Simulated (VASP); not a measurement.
# Be (P1) in VASP: relaxation of cell and atoms with PBEsol

Aim: the relaxation of cell and atoms of Be with PBEsol.

Program: VASP 6.6.1. These are calculated values, not measurements. Logs are shortened: lines on timing, memory, paths and dates and some standing lists are left out, and cuts for length are marked.

### Step 1. The cell of the first run

The typed cell holds 8 atoms: a = 2.214 Å, b = 2.243 Å, c = 14.299 Å, α = 87.94°, β = 90.94°, γ = 117.64°.

### Step 2. Relaxation of cell and atoms, PBEsol

Input file INCAR:

```
SYSTEM = Be
  PREC = Accurate
  ENCUT = 600
  EDIFF = 1E-6
  ISMEAR = 0
  SIGMA = 0.1
  LREAL = .FALSE.
  LASPH = .TRUE.
  NELM = 80
  ALGO = Fast
  ISIF = 3
  LWAVE = .FALSE.
  LCHARG = .FALSE.
  GGA = PS
  IBRION = 2
  NSW = 100
  EDIFFG = -0.015
```

Input file KPOINTS:

```
regular mesh
0
G
  12 12 2
  0 0 0
```

Input file POSCAR:

```
Be
1.0
    2.2131104786      0.0375847056     -0.0185337614
   -1.0740059295      1.9687448709      0.0403656253
   -0.1181097750      0.2288413494     14.2971451644
Be
8
Direct
    0.0614867161     -0.0934789335      0.0101534402
    0.0684996542     -0.0564864080      0.4973347253
    0.0762294850      0.2329813484      0.2491202188
   -0.1004053337     -0.0597337511      0.7440344814
    0.3850666834      0.6849332212      0.3687334238
    0.3541918388      0.6606064629      0.8791816510
    0.6123861744      0.2848143013      0.1330200560
    0.5425447817      0.3463637588      0.6184220035
```

Potentials or basis: VASP PAW PBE potentials, release 64 (Be).

Started as:

```console
$ cat potpaw_PBE.64/Be/POTCAR > POTCAR
$ mpirun -np 1 vasp_std > vasp.out
```

OUTCAR:

```text
SYSTEM = Be
   PREC = Accurate
   ENCUT = 600
   EDIFF = 1E-6
   ISMEAR = 0
   LREAL = .FALSE.
   LASPH = .TRUE.
   NELM = 80
   ISIF = 3
   GGA = PS
   IBRION = 2
   NSW = 100
   EDIFFG = -0.015

 ion  position               nearest neighbor table
   1  0.061  0.907  0.010-   7 2.09   7 2.15   6 2.16   6 2.33   6 2.36
   2  0.068  0.944  0.497-   8 2.02   8 2.14   5 2.17   5 2.28   5 2.32
   3  0.076  0.233  0.249-   5 1.97   7 1.97   7 2.03   5 2.23   5 2.34
   4  0.900  0.940  0.744-   8 2.19   8 2.20   6 2.21   8 2.28   6 2.36
   5  0.385  0.685  0.369-   3 1.97   2 2.17   3 2.23   2 2.28   2 2.32   3 2.34
   6  0.354  0.661  0.879-   1 2.16   4 2.21   1 2.33   4 2.36   1 2.36
   7  0.612  0.285  0.133-   3 1.97   3 2.03   1 2.09   1 2.15
   8  0.543  0.346  0.618-   2 2.02   2 2.14   4 2.19   4 2.20   4 2.28

  LATTYP: Found a triclinic cell.
 ALAT       =     2.2430056814
 B/A-ratio  =     0.9868486794
 C/A-ratio  =     6.3751351049
 COS(alpha) =     0.0163581910
 COS(beta)  =     0.0359949483
 COS(gamma) =     0.4639857665

  Lattice vectors:

 A1 = (  -1.0740059295,   1.9687448709,   0.0403656253)
 A2 = (  -2.2131104786,  -0.0375847056,   0.0185337614)
 A3 = (  -0.1181097750,   0.2288413494,  14.2971451644)

Analysis of symmetry for initial positions (statically):
=====================================================================
 Subroutine PRICEL returns:
 Original cell was already a primitive cell.

 Routine SETGRP: Setting up the symmetry group for a
 triclinic supercell.

 Subroutine GETGRP returns: Found  1 space group operations
 (whereof  1 operations were pure point group operations)
 out of a pool of  2 trial point group operations.

The static configuration has the point symmetry C_1 .

Analysis of symmetry for dynamics (positions and initial velocities):
=====================================================================
 Subroutine PRICEL returns:
 Original cell was already a primitive cell.

 Routine SETGRP: Setting up the symmetry group for a
 triclinic supercell.

 Subroutine GETGRP returns: Found  1 space group operations
 (whereof  1 operations were pure point group operations)
 out of a pool of  2 trial point group operations.

The dynamic configuration has the point symmetry C_1 .

 Subroutine INISYM returns: Found  1 space group operations
 (whereof  1 operations are pure point group operations),
 and found     1 'primitive' translations

----------------------------------------------------------------------------------------

                                     Primitive cell

  volume of cell :      62.8501

  direct lattice vectors                    reciprocal lattice vectors
     2.213110479  0.037584706 -0.018533761     0.447703109  0.244239012 -0.000210802
    -1.074005929  1.968744871  0.040365625    -0.008617251  0.503403542 -0.008128709
    -0.118109775  0.228841349 14.297145164     0.000604699 -0.001104663  0.069966710

  length of vectors
     2.213507195  2.243005681 14.299464260     0.509990993  0.503542907  0.069978043

  position of ions in fractional coordinates (direct lattice)
     0.061486716  0.906521066  0.010153440
     0.068499654  0.943513592  0.497334725
     0.076229485  0.232981348  0.249120219
     0.899594666  0.940266249  0.744034481
     0.385066683  0.684933221  0.368733424
     0.354191839  0.660606463  0.879181651
     0.612386174  0.284814301  0.133020056
     0.542544782  0.346363759  0.618422004

  ion indices of the primitive-cell ions
   primitive index   ion index
                 1           1
                 2           2
                 3           3
                 4           4
                 5           5
                 6           6
                 7           7
                 8           8

----------------------------------------------------------------------------------------

 KPOINTS: regular mesh

Automatic generation of k-mesh.
 Grid dimensions read from file:
 generate k-points for:   12   12    2

 Generating k-lattice:

  Cartesian coordinates                     Fractional coordinates (reciprocal lattice)
     0.037308592  0.020353251 -0.000017567     0.083333333 -0.000000000  0.000000000
    -0.000718104  0.041950295 -0.000677392    -0.000000000  0.083333333 -0.000000000
     0.000302349 -0.000552332  0.034983355     0.000000000  0.000000000  0.500000000

  Length of vectors
     0.042499249  0.041961909  0.034989021

  Shift w.r.t. Gamma in fractional coordinates (k-lattice)
     0.000000000  0.000000000  0.000000000

 Subroutine IBZKPT returns following result:
 ===========================================

 Found    148 irreducible k-points:

 Following reciprocal coordinates:
            Coordinates               Weight
  0.000000  0.000000  0.000000      1.000000
  0.083333  0.000000  0.000000      2.000000
  0.166667  0.000000  0.000000      2.000000
  0.250000  0.000000 -0.000000      2.000000
  0.333333  0.000000 -0.000000      2.000000
  0.416667  0.000000 -0.000000      2.000000
[... 16 lines left out ...]
  0.250000  0.166667  0.000000      2.000000
  0.333333  0.166667  0.000000      2.000000
 [... further k-points ...]
   k-points           NKPTS =    148   k-points in BZ     NKDIM =    148   number of bands    NBANDS=     13
   number of dos      NEDOS =    301   number of ions     NIONS =      8
   total plane-waves  NPLWV =  38880
   dimension x,y,z NGX =    18 NGY =   18 NGZ =  120
   dimension x,y,z NGXF=    36 NGYF=   36 NGZF=  240
   ions per type =               8
   NGX,Y,Z   is equivalent  to a cutoff of  13.52, 13.34, 13.95 a.u.
   NGXF,Y,Z  is equivalent  to a cutoff of  27.04, 26.68, 27.90 a.u.
 SYSTEM =  Be
   PREC   = accura    normal or accurate (medium, high low for compatibility)
   ISTART =      0    job   : 0-new  1-cont  2-samecut
   ICHARG =      2    charge: 1-file 2-atom 10-const
   ISPIN  =      1    spin polarized calculation?
   LNONCOLLINEAR =      F non collinear calculations
   LSORBIT =      F    spin-orbit coupling
   LASPH  =      T    aspherical Exc in radial PAW
   ENCUT  =  600.0 eV  44.10 Ry    6.64 a.u.   4.42  4.48 28.56*2*pi/ulx,y,z
   NELM   =     80;   NELMIN=  2; NELMDL= -5     # of ELM steps
   EDIFF  = 0.1E-05   stopping-criterion for ELM
   LREAL  =      F    real-space projection
   EDIFFG = -.1E-01   stopping-criterion for IOM
   NSW    =    100    number of steps for IOM
   IBRION =      2    ionic relax: 0-MD 1-quasi-New 2-CG
   NFREE  =      1    steps in history (QN), initial steepest desc. (CG)
   ISIF   =      3    stress and relaxation
   ISYM   =      2    0-nonsym 1-usesym 2-fastsym
   POTIM  = 0.5000    time-step for ionic-motion
   TEBEG  =    0.0;   TEEND  =   0.0 temperature during run
   PSTRESS=    0.0 pullay stress
   NELECT =      16.0000    total number of electrons
   NUPDOWN=      -1.0000    fix difference up-down
   EMIN   =  10.00;   EMAX   =-10.00  energy-range for DOS
   EFERMI =   0.00;   METHOD = LEGACY
   ISMEAR =     0;   SIGMA  =   0.10  broadening in eV -4-tet -1-fermi 0-gaus
   EFERMI_NEDOS =   21; number of points for ismear=-14 and -15
   IALGO  =     68    algorithm
   IMIX   =      4    mixing-type and parameters
     AMIX     =   0.40;   BMIX     =  1.00
     AMIX_MAG =   1.60;   BMIX_MAG =  1.00
  volume/ion in A,a.u.               =       7.86        53.02
  Fermi-wavevector in a.u.,A,eV,Ry     =   1.037559  1.960702 14.647061  1.076529
  Thomas-Fermi vector in A             =   2.172002
   LORBIT       =      0    0 simple, 1 ext, 2 COOP (PROOUT), +10 PAW based schemes
   GGA     = PS    functional components
   LHFCALC =     F    Hartree Fock is set to
   AEXX    =    0.0000 exact exchange contribution
   IVDW    =     0    specifies the selected vdW correction
   LEPSILON=     F    determine dielectric tensor
   LRPA    =     F    only Hartree local field effects (RPA)
 conjugate gradient relaxation of ions
 non-spin polarized calculation
 RMM-DIIS sequential band-by-band and
 Gauss-broadening in eV      SIGMA  =   0.10
  energy-cutoff  :      600.00
  volume of cell :       62.85
 maximum number of plane-waves:      2140
 NGX is ok and might be reduce to    18

--------------------------------------- Ionic step        1  -------------------------------------------

 number of electron      16.0000000 magnetization

 Free energy of the ion-electron system (eV)
  ---------------------------------------------------
  ext. energy  EPLUGINS =         0.00000000
  ---------------------------------------------------
  free energy    TOTEN  =       -30.73856962 eV

  energy without entropy =      -30.73462511  energy(sigma->0) =      -30.73659737

------------------------ aborting loop because EDIFF is reached ----------------------------------------

  FORCE on cell =-STRESS in cart. coord.  units (eV):
  Direction    XX          YY          ZZ          XY          YZ          ZX
  --------------------------------------------------------------------------------------
  -------------------------------------------------------------------------------------
  Total        0.9883654     -1.8776605      4.2423330     -0.0923304      2.0111836      0.4085475
  in kB       25.1954436    -47.8653837    108.1456934     -2.3536898     51.2691591     10.4147067
  external PRESSURE =      28.4919177 kB  Pullay stress =       0.0000000 kB
[... 107 lines left out ...]
  FREE ENERGIE OF THE ION-ELECTRON SYSTEM (eV)
  ---------------------------------------------------
  free  energy   TOTEN  =       -31.1503555296 eV

  energy  without entropy=      -31.1457871675  energy(sigma->0) =      -31.14807135

[... ionic steps 4 to 20 ...]

--------------------------------------- Ionic step       21  -------------------------------------------

 number of electron      16.0000000 magnetization

------------------------ aborting loop because EDIFF is reached ----------------------------------------
[... 79 lines left out ...]
--------------------------------------- Ionic step       23  -------------------------------------------

 number of electron      16.0000000 magnetization

 Free energy of the ion-electron system (eV)
  ---------------------------------------------------
  ext. energy  EPLUGINS =         0.00000000
  ---------------------------------------------------
  free energy    TOTEN  =       -31.77693009 eV

  energy without entropy =      -31.77545665  energy(sigma->0) =      -31.77619337

 E-fermi :   7.3301     XC(G=0): -10.6330

 val. band max:        7.0176960625   @ k =   0.2500   0.5000   0.5000
 cond. band min:       7.3968488596   @ k =   0.1667   0.2500   0.0000
 fundamental gap:      0.3791527971
 Fermi energy:         7.3300554943

 k-point     1 :       0.0000    0.0000    0.0000
  band No.  band energies     occupation
      1      -4.3102      2.00000
      2      -3.7758      2.00000
      3      -3.7749      2.00000
      4      -2.1846      2.00000
      5      -2.1688      2.00000
      6       0.3755      2.00000
      7       0.3757      2.00000
      8       2.4847      2.00000
      9       8.0465      0.00000
     10      11.3959      0.00000
     11      11.3982      0.00000
     12      17.5267      0.00000
     13      17.5315      0.00000
[... 354 lines left out ...]
  band No.  band energies     occupation
      1       1.3039      2.00000
      2       1.7840      2.00000
      3       1.7858      2.00000
      4       3.1866      2.00000
      5       3.2224      2.00000
      6       5.2808      2.00000
      7       5.2837      2.00000
      8       6.4052      2.00000
      9       8.8683      0.00000
     10       8.8724      0.00000
     11       9.0401      0.00000
     12       9.9519      0.00000
     13      10.7649      0.00000

 [... further k-points ...]
[... 5 lines left out ...]
  --------------------------------------------------------------------------------------
  -------------------------------------------------------------------------------------
  Total       -0.0175793     -0.0560930      0.0485247     -0.0111673     -0.0059232      0.0220899
  in kB       -0.4484898     -1.4310628      1.2379789     -0.2849032     -0.1511135      0.5635649
  external PRESSURE =      -0.2138579 kB  Pullay stress =       0.0000000 kB
[... 23 lines left out ...]
  FREE ENERGIE OF THE ION-ELECTRON SYSTEM (eV)
  ---------------------------------------------------
  free  energy   TOTEN  =       -31.7769300919 eV

  energy  without entropy=      -31.7754566521  energy(sigma->0) =      -31.77619337

 reached required accuracy - stopping structural energy minimisation
```

Run time: 43 min. Hardware: 1 thread of Intel Xeon 8259CL, shared host; peak memory 0.28 GiB.

Results:

```yaml
Free_energy: -31.7769 eV
Relaxed_volume: 7.85 Å³/atom
Relaxed_cell: a = 2.250 Å, b = 2.250 Å, c = 14.322 Å, α = 89.99°, β = 90.02°, γ = 119.98°
Space_group_after_relaxing_to_0.1_Å: P6_3/mmc (No. 194)
Energy_gained_by_relaxing: 129.8 meV/atom
Ionic_steps: 23
Pressure_after_relaxing: 0.0 GPa
Largest_force_after_relaxing: 0.013 eV/Å
Band_gap_on_the_k_mesh: zero (bands 8 and 9 overlap by 1.45 eV)
```

Forces on the atoms (eV/Å):
```
Be   0.005  0.010 -0.005
Be   0.005  0.003  0.001
Be  -0.004 -0.001 -0.004
Be  -0.004 -0.003  0.005
Be  -0.005 -0.005  0.005
Be  -0.003 -0.004 -0.003
Be   0.004  0.000  0.002
Be   0.002 -0.002 -0.001
```

Stress tensor (GPa, compression positive):
```
-0.04 -0.03  0.06
-0.03 -0.14 -0.02
 0.06 -0.02  0.12
```

The path:
```tsv
step	energy change (eV)	largest force (eV/Å)	pressure (GPa)	volume (Å³)
1	0.0000	1.2504	2.85	62.85
2	-0.3556	0.8544	-0.96	64.10
3	-0.4118	0.7586	-2.68	64.85
4	-0.5598	0.5689	-1.13	63.82
5	-0.6376	0.6341	1.26	62.60
6	-0.7763	0.5605	0.85	62.66
7	-0.8537	0.6567	0.79	62.71
8	-0.8614	0.6270	0.71	62.70
9	-0.9511	0.3218	-0.75	63.29
10	-0.9530	0.3148	-0.95	63.39
11	-0.9977	0.2005	0.13	62.76
12	-0.9996	0.1992	0.44	62.61
13	-1.0150	0.1584	-0.01	62.82
14	-1.0196	0.1769	-0.39	63.01
15	-1.0303	0.1056	-0.03	62.81
16	-1.0310	0.1012	0.11	62.74
17	-1.0352	0.0729	0.03	62.77
18	-1.0355	0.0741	0.01	62.78
19	-1.0373	0.0474	-0.04	62.81
20	-1.0374	0.0447	-0.05	62.82
21	-1.0382	0.0220	0.03	62.77
22	-1.0382	0.0219	0.04	62.76
23	-1.0384	0.0126	-0.02	62.80
```

Final structure:
```
Be
1.0
     2.24988    0.00010    0.00061
    -1.12445    1.94884    0.00068
    -0.00888   -0.00604   14.32234
Be
8
Direct
  0.99857 0.99840 0.00008
  0.99982 0.00024 0.49996
  0.00043 0.00013 0.25002
  0.00076 0.00055 0.74996
  0.33437 0.66742 0.37495
  0.33373 0.66664 0.87505
  0.66559 0.33261 0.12502
  0.66672 0.33401 0.62497
```

Levels at points of the mesh, in eV from the Fermi level:
```
           k point  band 6  band 7  band 8  band 9  band 10  band 11
(0.00, 0.00, 0.00)   -6.95   -6.95   -4.85    0.72     4.07     4.07
(0.50, 0.00, 0.00)   -3.30   -3.29   -2.94    1.06     1.08     1.55
(0.00, 0.50, 0.00)   -3.29   -3.29   -2.93    1.06     1.07     1.54
(0.50, 0.50, 0.00)   -3.28   -3.28   -2.93    1.06     1.08     1.54
(0.00, 0.00, 0.50)   -8.33   -5.57   -5.57    1.75     1.76     6.96
(0.50, 0.00, 0.50)   -3.63   -3.04   -3.04    1.26     1.26     1.30
(0.00, 0.50, 0.50)   -3.62   -3.04   -3.03    1.25     1.26     1.29
(0.50, 0.50, 0.50)   -3.62   -3.03   -3.03    1.26     1.26     1.30
```

Caveat: the PAW data sets were made with another functional, which shifts forces and pressure a little.

The gap in the log of VASP goes by the Fermi energy; the results here count the filled bands.